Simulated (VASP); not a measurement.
Runs of VASP 6.6.1 on Li2S. The structure is that of space group Fm-3m (No. 225), or close to it. The cells are those of the table. 

```tsv
level	potentials or basis	cell	k mesh	gap on the mesh (eV)	pressure (GPa)
PBE	VASP PAW PBE potentials, release 64 (S, Li_sv)	a = 3.983, b = 3.983, c = 4.023 Å, angles 59.7, 59.7, 60.7°, 3 atoms	7 × 7 × 7	3.43	1.1
PBE	VASP PAW PBE potentials, release 64 (S, Li_sv)	a = 4.043, b = 4.043, c = 4.023 Å, angles 60.2, 60.2, 59.7°, 3 atoms	7 × 7 × 7	3.52	-0.2
PBE	VASP PAW PBE potentials, release 64 (S, Li_sv)	a = 4.063, b = 4.063, c = 4.023 Å, angles 60.3, 60.3, 59.3°, 3 atoms	7 × 7 × 7	(a)	(b)
PBE	VASP PAW PBE potentials, release 64 (S, Li_sv)	a = 4.023 Å, angles 60.0°, 3 atoms	7 × 7 × 7	3.54	0.2
LDA	VASP PAW LDA potentials, release 64 (S, Li_sv)	a = 4.023 Å, angles 60.0°, 3 atoms	8 × 8 × 8	3.17	(c)
```

Alike in all rows: task single point; no spin polarisation; cutoff (eV) 750; smearing fermi-dirac 0.05 eV.

Fill in the values left out.

(a) 3.50; (b) -0.6; (c) -2.7.

Caveats: an odd mesh through Γ misses points on the zone boundary, where band edges can lie (at least some runs).

Wall times with 3 atoms in the input: PBE single point (4 runs), 11 to 21 s each on one MPI rank of Intel Xeon Platinum 8488C (Sapphire Rapids); LDA single point, 27 s on one MPI rank of AMD EPYC 7R13 (Zen 3). Launch command: `mpirun -np 1 vasp_std > vasp.out`. The times give a sense of scale, and aren't a controlled comparison. The hosts were shared with other jobs.
